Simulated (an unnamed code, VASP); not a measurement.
# Nb in VASP and in the unnamed code

INCAR

```
SYSTEM = Nb
ALGO = Normal ; EDIFF = 1E-6
ENCUT = 520 ; ISIF = 2
ISMEAR = -1 ; LASPH = .TRUE.
LCHARG = .FALSE. ; LREAL = .FALSE.
LWAVE = .FALSE. ; NBANDS = 12
NELM = 60 ; PREC = Accurate
SIGMA = 0.1
```

The input KPOINTS:

```
k-points
0
G
  22 22 22
  0 0 0
```

POSCAR

```
Nb
1.0
   -1.6444694775      1.6444694775      1.6444694775
    1.6444694775     -1.6444694775      1.6444694775
    1.6444694775      1.6444694775     -1.6444694775
Nb
1
Direct
    0.0000000000      0.0000000000      0.0000000000
```

Input for the unnamed code:

```yaml
crystal:
  lattice:
    - [-1.6444694775, 1.6444694775, 1.6444694775]
    - [1.6444694775, -1.6444694775, 1.6444694775]
    - [1.6444694775, 1.6444694775, -1.6444694775]
  atoms:
    - { symbol: Nb, position: [0.0, 0.0, 0.0] }
hamiltonian:
  xc: lda
  pseudopotentials:
    kind: paw
    paw:
      Nb: "pseudopotentials/Nb.paw"
basis:
  ecutwfc: 420
  fft_grid_basis: typed
kpoints:
  mp_grid: { grid: [22, 22, 22], shift: [0, 0, 0] }
magnetization:
  spin_polarized: false
scf:
  occupations: { method: fermi_dirac, width: 0.1 }
output:
  stress: true
```

Alike in both runs: task single point; functional LDA; k mesh 22 × 22 × 22; occupations fermi-dirac, width 0.1 eV; no spin polarisation.

```csv
,VASP,unnamed code
version,VASP 6.6.1,unnamed code
potentials or method,"VASP PAW LDA potentials, release 64 (Nb_sv), cutoff 520 eV","plane waves (420 eV) with PAW, scalar-relativistic"
valence electrons in the cell,13,13
```

VASP gave:

```
pressure (GPa) : -6.7
```

What did the unnamed code give for the same quantities?

Pressure (GPa): -6.5.

LDA's correlation is that of Perdew and Zunger in VASP and of Perdew and Wang (1992) in the unnamed code.
